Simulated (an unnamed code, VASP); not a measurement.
# CsGeBr3: VASP beside the unnamed code

```
CELL_PARAMETERS angstrom
5.53333 0.00000 0.00000
0.00000 5.53333 0.00000
0.00000 0.00000 5.97599
ATOMIC_POSITIONS crystal
Cs 0.00000 0.00000 0.00000
Ge 0.50000 0.50000 0.50000
Br 0.50000 0.50000 0.00000
Br 0.50000 0.00000 0.50000
Br 0.00000 0.50000 0.50000
```

Change from the starting cell: strain +0.000 along x and y, +0.080 along z, atoms carried along.

Alike in both runs: task single point; functional LDA; k mesh 6 × 6 × 6; occupations gaussian, width 0.05 eV; no spin polarisation.

|  | VASP | unnamed code |
| --- | --- | --- |
| version | VASP 6.6.1 | unnamed code |
| potentials or method | VASP PAW LDA potentials, release 64 (Cs_sv, Ge_d, Br) | scalar-relativistic, plane waves, PAW |
| plane-wave cutoff (eV) | 520 | 420 |
| valence electrons in the cell | 44 | 44 |

```csv
,VASP,unnamed code,unnamed code less VASP
gap on the k mesh at the Fermi level (eV),0.50,0.52,+0.018
least direct gap on the mesh (eV),0.50,0.52,+0.018
pressure (GPa),-3.2,-3.2,-0.01
"traceless stress, the component that is largest in VASP (GPa)",-1.25,-1.23,+0.019
```

LDA's correlation is that of Perdew and Zunger in VASP and of Perdew and Wang (1992) in the unnamed code.

Spin-orbit coupling is off throughout.
